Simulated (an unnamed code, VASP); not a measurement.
## AlP: VASP beside the unnamed code

The input INCAR:

```
  PREC = Accurate
  ENCUT = 500
  EDIFF = 1E-6
  ISMEAR = 0
  SIGMA = 0.05
  LREAL = False
  LASPH = True
  NELM = 120
  ALGO = Normal
  ISIF = 2
  LWAVE = False
  LCHARG = False
  NBANDS = 11
  GGA_COMPAT = False
```

File KPOINTS:

```
regular mesh
0
Gamma
  10 10 10
```

POSCAR

```
AlP
1.0
    0.0000000000      2.6615021572      2.6615021572
    2.6615021572      0.0000000000      2.6615021572
    2.6615021572      2.6615021572      0.0000000000
Al P
1 1
Direct
    0.0000000000      0.0000000000      0.0000000000
    0.7500000000      0.7500000000      0.7500000000
```

Input for the unnamed code:

```yaml
crystal:
  lattice:
    - [0.0, 2.6615021572, 2.6615021572]
    - [2.6615021572, 0.0, 2.6615021572]
    - [2.6615021572, 2.6615021572, 0.0]
  atoms:
    - { symbol: Al, position: [0.0, 0.0, 0.0] }
    - { symbol: P, position: [0.75, 0.75, 0.75] }
basis:
  ecutwfc: 420
kpoints:
  mp_grid: { grid: [10, 10, 10] }
hamiltonian:
  xc: lda
  pseudopotentials: { kind: paw, paw: { folder: soft_1 } }
scf:
  occupations: { method: gaussian, width: 0.05 }
output:
  forces: true
  stress: true
  eigenvalues: true
  write_density: true
  write_potential: true
  elf: true
  volumetric_format: npy
```

Alike in both runs: task single point; functional LDA; k mesh 10 × 10 × 10; occupations gaussian, width 0.05 eV; no spin polarisation.

|  | VASP | unnamed code |
| --- | --- | --- |
| version | VASP 6.6.1 | unnamed code |
| potentials or method | VASP PAW LDA potentials, release 64 (Al, P), cutoff 500 eV | scalar-relativistic, plane waves, PAW |
| valence electrons in the cell | 8 | 8 |

The unnamed code gave:

- gap on the k mesh at the Fermi level (eV): 1.29
- least direct gap on the mesh (eV): 3.57
- pressure (GPa): 6.3

Q: Which values does VASP return?

A: gap on the k mesh at the Fermi level (eV): 1.29; least direct gap on the mesh (eV): 3.57; pressure (GPa): 6.4.

LDA's correlation is that of Perdew and Zunger in VASP and of Perdew and Wang (1992) in the unnamed code.

How long it took:

|  | VASP | unnamed code |
| --- | --- | --- |
| wall time | not given | 2.2 s |
| run on | 1 core | 1 thread |
| processor | Intel Xeon 6975P-C (Granite Rapids) | Arm Neoverse V2 |
| launch command | `mpirun -np 1 vasp_std > vasp.out` | `dft run input.yaml --threads 1 --pin off --max-ram 2048MiB --backend cpu --events-out ev --progress --plain --runs-dir out` |

Each time is that of a single run on a shared host, so it is rough. A time includes anything else that the run computed. The unnamed code was a development build. These times show the scale of the cost.
